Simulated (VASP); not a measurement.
A run of VASP 6.6.1 is set up as follows.

File INCAR:

```
SYSTEM = TlPtN
  PREC = Accurate
  ENCUT = 600
  EDIFF = 1E-6
  ISMEAR = 0
  SIGMA = 0.15
  LREAL = .False.
  LASPH = .True.
  NELM = 120
  ALGO = Normal
  ISIF = 2
  LWAVE = .False.
  LCHARG = .False.
  GGA = PE
  NBANDS = 21
  GGA_COMPAT = .False.
```

The input KPOINTS:

```
regular mesh
0
Gamma
  4 4 3
  0 0 0
```

Contents of POSCAR:

```
TlPtN
1.0
    4.1126424901     -1.8514397162     -0.0595705590
    4.1126424901      1.8514397162     -0.0595705590
   -3.9077496084      0.0000000000      4.4607565693
Tl Pt N
1 1 1
Direct
    0.5000000000      0.5000000000      0.0000000000
    0.0000000000      0.0000000000      0.5000000000
    0.5000000000      0.5000000000      0.5000000000
```

Potentials or basis: VASP PAW PBE potentials, release 64 (Tl_d, Pt, N).

Command:

```sh
$ cat potpaw_PBE.64/Tl_d/POTCAR potpaw_PBE.64/Pt/POTCAR potpaw_PBE.64/N/POTCAR > POTCAR
$ mpirun -np 1 vasp_std > vasp.out
```

(1) Estimate the pressure.

(2) Predict the band gap on the k mesh.

## Answers

(1) 0.0 GPa.

(2) zero (bands 14 and 15 overlap by 3.18 eV).

Caveat: the k points lie up to 0.50 Å⁻¹ apart, too coarse for converged energies and pressures of a metal; spin-orbit coupling is left out, which moves the levels of the heavy elements.

The PBE single point behind this (3 atoms in its input) needed 69 s of wall time on one MPI rank of Intel Xeon (Emerald Rapids). The host was shared with other jobs.
